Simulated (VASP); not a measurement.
Set up this calculation in VASP 6.6.1, as the native input.

- Task: single point
- Functional: PBEsol
- Potentials or basis: VASP PAW PBE potentials, release 64 (W_sv)
- Cutoff: 500 eV
- k mesh: 18 × 18 × 18
- Occupations: gaussian, width 0.1 eV
- Spin: no spin polarisation
- Dipole correction: no
- Further INCAR settings: ALGO = Normal; EDIFF = 1e-06; NBANDS = 13

The structure of W lies in POSCAR:

```
W
1.0
   -1.5771737537      1.5771737537      1.5771737537
    1.5771737537     -1.5771737537      1.5771737537
    1.5771737537      1.5771737537     -1.5771737537
W
1
Direct
    0.0000000000      0.0000000000      0.0000000000
```

One way to write it, as run:

INCAR

```
PREC = Accurate ; ENCUT = 500
EDIFF = 1E-6 ; ISMEAR = 0
SIGMA = 0.1 ; LREAL = False
LASPH = True ; NELM = 120
ALGO = Normal ; ISIF = 2
LWAVE = False ; LCHARG = False
GGA = PS ; NBANDS = 13
GGA_COMPAT = False
```

KPOINTS

```
regular mesh
0
Gamma
  18 18 18
```

Potentials or basis: VASP PAW PBE potentials, release 64 (W_sv).

Launch:

```bash
$ cat potpaw_PBE.64/W_sv/POTCAR > POTCAR
$ mpirun -np 1 vasp_std > vasp.out
```

Results of the run:

The pressure is 0.6 GPa and the band gap on the k mesh is zero (bands 7 and 8 overlap by 6.50 eV).

Caveat: the PAW data sets were made with another functional, which shifts forces and pressure a little; spin-orbit coupling is left out, which moves the levels of the heavy elements.

It took 33 s on 1 thread of Intel Xeon 8481C (shared host), peak memory 0.15 GiB.
